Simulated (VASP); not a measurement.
# H17C36 in VASP: notebook

H17C36 is run at these levels: PBEsol; tasks: single point.

Everything below comes from runs of VASP 6.6.1. Logs are shortened: lines on timing, memory, paths and dates and some standing lists are left out, and cuts for length are marked.

## (1) The cell of the first run

The cell holds a slab with vacuum, 53 atoms: a = 7.573 Å, b = 7.573 Å, c = 17.776 Å, α = 90.00°, β = 90.00°, γ = 60.00°.

## (2) Single point, PBEsol, collinear spin

INCAR reads:

```
SYSTEM = H17C36
PREC     = Accurate       ! precision mode
ENCUT    = 520            ! plane-wave cutoff, eV
EDIFF    = 1E-6           ! SCF threshold, eV
ISMEAR   = 0              ! smearing method
SIGMA    = 0.02           ! smearing width, eV
LREAL    = Auto         
LASPH    = .TRUE.         ! aspherical terms in the spheres
NELM     = 150            ! most SCF steps
ALGO     = Normal         ! electronic algorithm
ISIF     = 2              ! what is computed and relaxed
LWAVE    = .FALSE.        ! write WAVECAR
LCHARG   = .FALSE.        ! write CHGCAR
ISPIN    = 2              ! spin polarisation
MAGMOM   = 0 0 0 0 0 0 0 0 0 0 0 0 0 0 0 0 0 0 0 0 0 0 0 0 0 0 0 0 0 0 0 0 0 0 0 0 0 0 0 0 0 0 0 0 0 0.3 0 0 0 0 0 0 0 ! initial moments
LORBIT   = 11             ! projections on sites
GGA      = PS             ! functional
NBANDS   = 116            ! bands
LUSENCCL = .FALSE.
```

KPOINTS reads:

```
regular mesh
0
G
  2 2 1
  0 0 0
```

POSCAR reads:

```
H17C36
1.0
    7.5731140000      0.0000000000      0.0000000000
    3.7865570000      6.5585090000      0.0000000000
    0.0000000000      0.0000000000     17.7764260000
H C
17 36
Direct
    0.1111111721      0.1111110772      0.0562542774
    0.4444444614      0.1111110772      0.0562542774
    0.7777777507      0.1111110772      0.0562542774
    0.1111110586      0.4444444614      0.0562542774
    0.4444443479      0.4444444614      0.0562542774
    0.7777777693      0.4444444614      0.0562542774
    0.1111110772      0.7777778455      0.0562542774
    0.4444443665      0.7777778455      0.0562542774
    0.7777777879      0.7777778455      0.0562542774
    0.6621615833      0.0048035308      0.3247839020
    0.0115738711      0.0546572399      0.3227089630
    0.3348726975      0.3354160221      0.3242793574
    0.6686002084      0.3335680412      0.3238091841
   -0.0000942209      0.6576136436      0.3243471438
    0.3333318376      0.6677810460      0.3242094896
    0.6656207598      0.6680266811      0.3237233401
    1.0066991599      0.4065227325      0.3291831553
    0.1111111721      0.1111110772      0.1181339826
    0.4444444614      0.1111110772      0.1181339826
    0.7777777507      0.1111110772      0.1181339826
    0.1111110586      0.4444444614      0.1181339826
    0.4444443479      0.4444444614      0.1181339826
    0.7777777693      0.4444444614      0.1181339826
    0.1111110772      0.7777778455      0.1181339826
    0.4444443665      0.7777778455      0.1181339826
    0.7777777879      0.7777778455      0.1181339826
   -0.1111110772      0.2222221545      0.1471210242
    0.2222222121      0.2222221545      0.1471210242
    0.5555556335      0.2222221545      0.1471210242
   -0.1111110586      0.5555555386      0.1471210242
    0.2222222307      0.5555555386      0.1471210242
    0.5555556521      0.5555555386      0.1471210242
   -0.1111111721      0.8888889228      0.1471210242
    0.2222222493      0.8888889228      0.1471210242
    0.5555555386      0.8888889228      0.1471210242
   -0.1110889210      0.2308899782      0.2349454272
    0.2227566762      0.2262649941      0.2362277434
    0.5564662322      0.2243942945      0.2340879432
   -0.1119131950      0.5623151543      0.2330794728
    0.2221690114      0.5583961233      0.2341627614
    0.5550435051      0.5582216934      0.2341026818
   -0.1098190556      0.8951626048      0.2368473843
    0.2229990091      0.8935183286      0.2348186863
    0.5553832757      0.8919602001      0.2348449008
    0.0021457654      0.0122823648      0.2631704483
    0.3341493176      0.0032842831      0.2556616836
    0.6666964003      0.0035977689      0.2623458169
    0.0007969159      0.3487788154      0.2656254975
    0.3354910522      0.3359563889      0.2616615398
    0.6669286606      0.3363737093      0.2612981372
   -0.0004572514      0.6715614784      0.2615020027
    0.3329478870      0.6698847253      0.2617069370
    0.6661558014      0.6695476060      0.2613224391
```

Potentials or basis: VASP PAW PBE potentials, release 64 (H, C).

Started as:

```console
cat potpaw_PBE.64/H/POTCAR potpaw_PBE.64/C/POTCAR > POTCAR
mpirun -np 1 vasp_std > vasp.out
```

OUTCAR:

```text
SYSTEM = H17C36
   PREC = Accurate
   ENCUT = 520
   EDIFF = 1E-6
   ISMEAR = 0
   LREAL = Auto
   LASPH = .TRUE.
   NELM = 150
   ISIF = 2
   ISPIN = 2
   LORBIT = 11
   GGA = PS

 ion  position               nearest neighbor table
   1  0.111  0.111  0.056-  18 1.10
   2  0.444  0.111  0.056-  19 1.10
   3  0.778  0.111  0.056-  20 1.10
   4  0.111  0.444  0.056-  21 1.10
   5  0.444  0.444  0.056-  22 1.10
   6  0.778  0.444  0.056-  23 1.10
[... 9 lines left out ...]
  16  0.666  0.668  0.324-  53 1.11
  17  0.007  0.407  0.329-  48 1.22
[... 26 lines left out ...]
  44  0.555  0.892  0.235-  46 1.50  53 1.53  47 1.54  35 1.56
  45  0.002  0.012  0.263-  11 1.12  36 1.52  43 1.53  42 1.57
  46  0.334  0.003  0.256-  43 1.50  44 1.50  37 1.50
  47  0.667  0.004  0.262-  10 1.11  38 1.53  42 1.53  44 1.54
  48  0.001  0.349  0.266-  17 1.22  39 1.52  37 1.55  36 1.60
  49  0.335  0.336  0.262-  12 1.11  37 1.53  38 1.53  40 1.54
  50  0.667  0.336  0.261-  13 1.11  36 1.53  41 1.53  38 1.54
  51  1.000  0.672  0.262-  14 1.12  42 1.53  39 1.53  40 1.54
  52  0.333  0.670  0.262-  15 1.11  41 1.54  40 1.54  43 1.54
  53  0.666  0.670  0.261-  16 1.11  44 1.53  41 1.54  39 1.54

  LATTYP: Found a hexagonal cell.
 ALAT       =     7.5731139049
 C/A-ratio  =     2.3473073590

  Lattice vectors:

 A1 = (  -3.7865570000,  -6.5585090000,   0.0000000000)
 A2 = (   7.5731140000,   0.0000000000,   0.0000000000)
 A3 = (   0.0000000000,   0.0000000000,  17.7764260000)

Analysis of symmetry for initial positions (statically):
=====================================================================
 Subroutine PRICEL returns:
 Original cell was already a primitive cell.

 Routine SETGRP: Setting up the symmetry group for a
 hexagonal supercell.

 Subroutine GETGRP returns: Found  1 space group operations
 (whereof  1 operations were pure point group operations)
 out of a pool of 24 trial point group operations.

The static configuration has the point symmetry C_1 .

Analysis of symmetry for dynamics (positions and initial velocities):
=====================================================================
 Subroutine PRICEL returns:
 Original cell was already a primitive cell.

 Routine SETGRP: Setting up the symmetry group for a
 hexagonal supercell.

 Subroutine GETGRP returns: Found  1 space group operations
 (whereof  1 operations were pure point group operations)
 out of a pool of 24 trial point group operations.

The dynamic configuration has the point symmetry C_1 .

Analysis of structural, dynamic, and magnetic symmetry:
=====================================================================
 Subroutine PRICEL returns:
 Original cell was already a primitive cell.

 Routine SETGRP: Setting up the symmetry group for a
 hexagonal supercell.

 Subroutine GETGRP returns: Found  1 space group operations
 (whereof  1 operations were pure point group operations)
 out of a pool of 24 trial point group operations.

The overall configuration has the point symmetry C_1 .

 Subroutine INISYM returns: Found  1 space group operations
 (whereof  1 operations are pure point group operations),
 and found     1 'primitive' translations

----------------------------------------------------------------------------------------

                                     Primitive cell

  volume of cell :     882.9255

  direct lattice vectors                    reciprocal lattice vectors
     7.573114000  0.000000000  0.000000000     0.132046078 -0.076236840  0.000000000
     3.786557000  6.558509000  0.000000000     0.000000000  0.152473680  0.000000000
     0.000000000  0.000000000 17.776426000     0.000000000  0.000000000  0.056254277

  length of vectors
     7.573114000  7.573113905 17.776426000     0.152473678  0.152473680  0.056254277

  position of ions in fractional coordinates (direct lattice)
     0.111111172  0.111111077  0.056254277
     0.444444461  0.111111077  0.056254277
[... 154 lines left out ...]
   LSORBIT =      F    spin-orbit coupling
   LASPH  =      T    aspherical Exc in radial PAW
   ENCUT  =  520.0 eV  38.22 Ry    6.18 a.u.  14.08 14.08 33.05*2*pi/ulx,y,z
   NELM   =    150;   NELMIN=  2; NELMDL= -5     # of ELM steps
   EDIFF  = 0.1E-05   stopping-criterion for ELM
   LREAL  =      T    real-space projection
   EDIFFG = 0.1E-04   stopping-criterion for IOM
   NSW    =      0    number of steps for IOM
   IBRION =     -1    ionic relax: 0-MD 1-quasi-New 2-CG
   NFREE  =      0    steps in history (QN), initial steepest desc. (CG)
   ISIF   =      2    stress and relaxation
   ISYM   =      2    0-nonsym 1-usesym 2-fastsym
   POTIM  = 0.5000    time-step for ionic-motion
   TEBEG  =    0.0;   TEEND  =   0.0 temperature during run
   PSTRESS=    0.0 pullay stress
   NELECT =     161.0000    total number of electrons
   NUPDOWN=      -1.0000    fix difference up-down
   EMIN   =  10.00;   EMAX   =-10.00  energy-range for DOS
   EFERMI =   0.00;   METHOD = LEGACY
   ISMEAR =     0;   SIGMA  =   0.02  broadening in eV -4-tet -1-fermi 0-gaus
   EFERMI_NEDOS =   21; number of points for ismear=-14 and -15
   IALGO  =     38    algorithm
   IMIX   =      4    mixing-type and parameters
     AMIX     =   0.40;   BMIX     =  1.00
     AMIX_MAG =   1.60;   BMIX_MAG =  1.00
  volume/ion in A,a.u.               =      16.66       112.42
  Fermi-wavevector in a.u.,A,eV,Ry     =   0.928344  1.754315 11.725799  0.861822
  Thomas-Fermi vector in A             =   2.054510
   LORBIT       =     11    0 simple, 1 ext, 2 COOP (PROOUT), +10 PAW based schemes
   GGA     = PS    functional components
   LHFCALC =     F    Hartree Fock is set to
   AEXX    =    0.0000 exact exchange contribution
   IVDW    =     0    specifies the selected vdW correction
   LEPSILON=     F    determine dielectric tensor
   LRPA    =     F    only Hartree local field effects (RPA)
 spin polarized calculation
 Gauss-broadening in eV      SIGMA  =   0.02
  energy-cutoff  :      520.00
  volume of cell :      882.93
 maximum number of plane-waves:     23770
   NGX = 29   NGY = 29   NGZ = 67

 number of electron     161.0000002 magnetization       0.9999370

 Free energy of the ion-electron system (eV)
  ---------------------------------------------------
  ext. energy  EPLUGINS =         0.00000000
  ---------------------------------------------------
  free energy    TOTEN  =      -403.84688390 eV

  energy without entropy =     -403.84688390  energy(sigma->0) =     -403.84688390

 E-fermi :  -0.2895     XC(G=0):  -4.6185

 val. band max:       -0.4623268220   @ k =   0.0000   0.5000   0.0000
 cond. band min:       0.8137749107   @ k =   0.0000   0.0000   0.0000
 fundamental gap:      1.2761017327
 Fermi energy:        -0.2894688310

 spin component 1

 k-point     1 :       0.0000    0.0000    0.0000
  band No.  band energies     occupation
      1     -20.5429      1.00000
      2     -18.0157      1.00000
      3     -17.9351      1.00000
      4     -17.9041      1.00000
      5     -17.8806      1.00000
      6     -17.8539      1.00000
[... 369 lines left out ...]
     91       4.6194      0.00000
     92       4.9535      0.00000
 Fermi energy:        -0.2894688310

 spin component 2

 k-point     1 :       0.0000    0.0000    0.0000
  band No.  band energies     occupation
      1     -20.5097      1.00000
      2     -17.9675      1.00000
      3     -17.9032      1.00000
      4     -17.8739      1.00000
      5     -17.8558      1.00000
      6     -17.8133      1.00000
[... 369 lines left out ...]
     91       4.6716      0.00000
     92       5.0333      0.00000
 [bands above 92 left out]

------------------------ aborting loop because EDIFF is reached ----------------------------------------

  FORCE on cell =-STRESS in cart. coord.  units (eV):
  Direction    XX          YY          ZZ          XY          YZ          ZX
  --------------------------------------------------------------------------------------
  -------------------------------------------------------------------------------------
  Total       -6.0602679     -5.0430719     -6.2812345     -1.2815938     -8.9659509     -5.7553916
  in kB      -10.9971043     -9.1512766    -11.3980754     -2.3256102    -16.2698248    -10.4438687
  external PRESSURE =     -10.5154854 kB  Pullay stress =       0.0000000 kB

 VOLUME and BASIS-vectors are now :
 -----------------------------------------------------------------------------
  energy-cutoff  :      520.00
  volume of cell :      882.93
      direct lattice vectors                 reciprocal lattice vectors
     7.573114000  0.000000000  0.000000000     0.132046078 -0.076236840  0.000000000
     3.786557000  6.558509000  0.000000000     0.000000000  0.152473680  0.000000000
     0.000000000  0.000000000 17.776426000     0.000000000  0.000000000  0.056254277

 POSITION                                       TOTAL-FORCE (eV/Angst)
 -----------------------------------------------------------------------------------
      1.26219      0.72872      1.00000         0.019262      0.011109     -0.329855
      3.78656      0.72872      1.00000        -0.015650      0.016287     -0.320519
      6.31093      0.72872      1.00000         0.053042      0.039260     -0.340518
      2.52437      2.91489      1.00000         0.006294      0.009294     -0.342378
      5.04874      2.91489      1.00000         0.002473      0.010776     -0.340718
      7.57311      2.91489      1.00000         0.006791      0.048508     -0.352103
[... 45 lines left out ...]
      5.05801      4.39344      4.65221         0.022758      0.016193     -0.031583
      7.58015      4.39123      4.64538         0.013300      0.035120     -0.137635
 -----------------------------------------------------------------------------------
    total drift:                                0.023320     -0.015330      0.067894

  FREE ENERGIE OF THE ION-ELECTRON SYSTEM (eV)
  ---------------------------------------------------
  free  energy   TOTEN  =      -403.8468839047 eV

  energy  without entropy=     -403.8468839047  energy(sigma->0) =     -403.84688390

 total charge

# of ion       s       p       d       tot
------------------------------------------
    1        0.642   0.043   0.000   0.685
    2        0.642   0.043   0.000   0.685
    3        0.643   0.043   0.000   0.686
    4        0.643   0.043   0.000   0.686
    5        0.643   0.043   0.000   0.686
    6        0.643   0.043   0.000   0.687
[... 45 lines left out ...]
   52        0.831   1.752   0.000   2.583
   53        0.833   1.757   0.000   2.590
--------------------------------------------------
tot         40.524  63.273   0.000 103.796

 magnetization (x)

# of ion       s       p       d       tot
------------------------------------------
    1        0.002  -0.000   0.000   0.001
    2        0.001  -0.000   0.000   0.001
    3       -0.000   0.000   0.000   0.000
    4        0.002   0.000   0.000   0.002
    5       -0.000   0.000   0.000   0.000
    6       -0.000   0.000   0.000   0.000
[... 45 lines left out ...]
   52        0.001   0.005   0.000   0.006
   53        0.002   0.005   0.000   0.007
--------------------------------------------------
tot          0.059   0.462   0.000   0.521
```

Wall time 6.6 min (1 × NVIDIA H100 80GB with 1 thread of AMD EPYC 7R13 (Zen 3), shared host); peak memory 2.1 GiB.

Results:

```yaml
Free_energy: -403.8469 eV
Largest_force: 2.858 eV/Å
Band_gap_on_the_k_mesh: 1.28 eV (least direct gap 1.46 eV)
Net_moment: 1.00 μB per cell
Site_moments: H +0.00, -0.00 (each value once); C -0.00, +0.00, +0.01, +0.03, -0.01, +0.39 (each value once) μB
Valence_electrons_inside_the_program's_atomic_spheres: H 0.69, 0.68, 0.66, 0.67, 0.58 (each value once); C 2.58, 2.54, 2.53, 2.55, 2.56, 2.57, 2.59, 2.52, 2.51, 2.60 (each value once)
```

Forces in eV/Å, atoms in the order of the input:
```
H    0.019  0.011 -0.330
H   -0.016  0.016 -0.321
H    0.053  0.039 -0.341
H    0.006  0.009 -0.342
H    0.002  0.011 -0.341
H    0.007  0.049 -0.352
H    0.007  0.013 -0.358
H    0.011  0.019 -0.327
H    0.040  0.048 -0.345
H    0.024  0.028  0.054
H   -0.904 -1.323  0.397
H    0.093  0.024  0.005
H   -0.067  0.076  0.077
H    0.175  0.299 -0.144
H    0.015  0.028  0.033
H    0.086 -0.019  0.109
H   -1.367 -2.021 -1.487
C    0.008  0.017  1.463
C    0.007  0.004  1.499
C   -0.029 -0.035  1.563
C    0.011  0.036  1.373
C   -0.004  0.008  1.343
C   -0.007 -0.012  1.232
C   -0.046 -0.006  1.415
C   -0.011  0.007  1.432
C    0.049  0.015  1.452
C    0.607  0.743 -0.663
C   -0.077  0.366 -0.901
C    0.099  0.068 -0.926
C    0.079  0.220 -1.204
C    0.073  0.136 -0.911
C    0.032  0.099 -0.938
C    0.431  0.400 -0.272
C   -0.026  0.115 -1.186
C    0.209  0.070 -1.224
C    0.181  0.103  0.189
C    0.011  0.101 -0.104
C    0.047  0.011  0.000
C    0.013  0.117 -0.100
C    0.040  0.035 -0.011
C    0.029  0.037 -0.010
C   -0.027 -0.006 -0.107
C   -0.007  0.007 -0.009
C    0.012  0.036  0.015
C   -0.123 -0.162 -0.209
C   -0.006  0.047  0.056
C    0.021  0.023 -0.030
C    0.005 -0.089 -0.191
C    0.041  0.045  0.022
C    0.052  0.024  0.044
C    0.083  0.065  0.081
C    0.023  0.016 -0.032
C    0.013  0.035 -0.138
```

Caveat: the k points lie up to 0.48 Å⁻¹ apart; there is no dipole correction, which matters where the two faces differ; the PAW data sets were made with another functional, which shifts forces and pressure a little.

[end of part 1 of 2]
